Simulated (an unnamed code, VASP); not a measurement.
# TaTeS: VASP beside the unnamed code

```
Ta S Te
1.0
     3.75444    0.00000    0.00000
    -1.87722    3.25144    0.00000
     0.00000    0.00000   32.00000
Ta S Te
1 1 1
Direct
  0.00000 0.00000 0.50000
  0.33333 0.66667 0.55507
  0.33333 0.66667 0.44493
```

Alike in both runs: task single point; functional PBE; dispersion D3(BJ); k mesh 6 × 6 × 1; occupations gaussian, width 0.1 eV; no spin polarisation.

|  | VASP | unnamed code |
| --- | --- | --- |
| version | VASP 6.6.1 | unnamed code |
| potentials or method | VASP PAW PBE potentials, release 64 (Ta_pv, S, Te) | scalar-relativistic, plane waves, PAW |
| plane-wave cutoff (eV) | 400 | 420 |
| valence electrons in the cell | 23 | 35 |

The unnamed code gave:

```
gap on the k mesh at the Fermi level (eV)  : none
rms of the force components (eV/Å)         : 1.543
work function, face that differs most (eV) : 4.84
```

**Question.** Which values does VASP return?

**Answer.** gap on the k mesh at the Fermi level (eV): none; rms of the force components (eV/Å): 1.544; work function, face that differs most (eV): 4.95.

Atom by atom the forces differ by 0.005 eV/Å (rms over components). A gap of «none» marks a metal or a gap that the smearing closes. VASP's potentials hold 23 valence electrons a cell and the unnamed code's 35, so a difference there can come from the potentials and not from the codes.

Neither program's run includes spin-orbit coupling.
